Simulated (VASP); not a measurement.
A run of VASP 6.6.1:

The input INCAR:

```
SYSTEM = Ti3O4
PREC = Accurate
ENCUT = 600
EDIFF = 1E-7
ISMEAR = 0
SIGMA = 0.1
LREAL = .FALSE.
LASPH = .TRUE.
NELM = 80
ALGO = Normal
ISIF = 3
LWAVE = .FALSE.
LCHARG = .FALSE.
GGA = PS
IBRION = 2
NSW = 100
EDIFFG = -0.005
```

Contents of KPOINTS:

```
regular mesh
0
G
  12 12 12
  0 0 0
```

Contents of POSCAR:

```
Ti3O4
1.0
   -2.0659088900      2.0659088900      4.0891339800
    2.0659088900     -2.0659088900      4.0891339800
    2.0659088900      2.0659088900     -4.0891339800
Ti O
3 4
Direct
    0.2500000000      0.7500000000      0.5000000000
    0.5000000000      0.5000000000      0.0000000000
    0.7500000000      0.2500000000      0.5000000000
    0.0000000000      0.5000000000      0.5000000000
    0.2441151400      0.2441151400      0.0000000000
    0.5000000000      0.0000000000      0.5000000000
    0.7558848600      0.7558848600      0.0000000000
```

Potentials or basis: VASP PAW PBE potentials, release 64 (Ti_sv, O).

Command:

```sh
$ cat potpaw_PBE.64/Ti_sv/POTCAR potpaw_PBE.64/O/POTCAR > POTCAR
$ mpirun -np 1 vasp_std > vasp.out
```

Hardware: 1 thread of Intel(R) Xeon(R) 6975P-C (Granite Rapids), with other jobs on the host.

Question: Estimate the wall time of this run.

Answer: It took 45 min on 1 thread of Intel(R) Xeon(R) 6975P-C (Granite Rapids), on a shared host, peak memory 0.53 GiB. Counts: scf iterations 106, k points 163, ion steps 10.
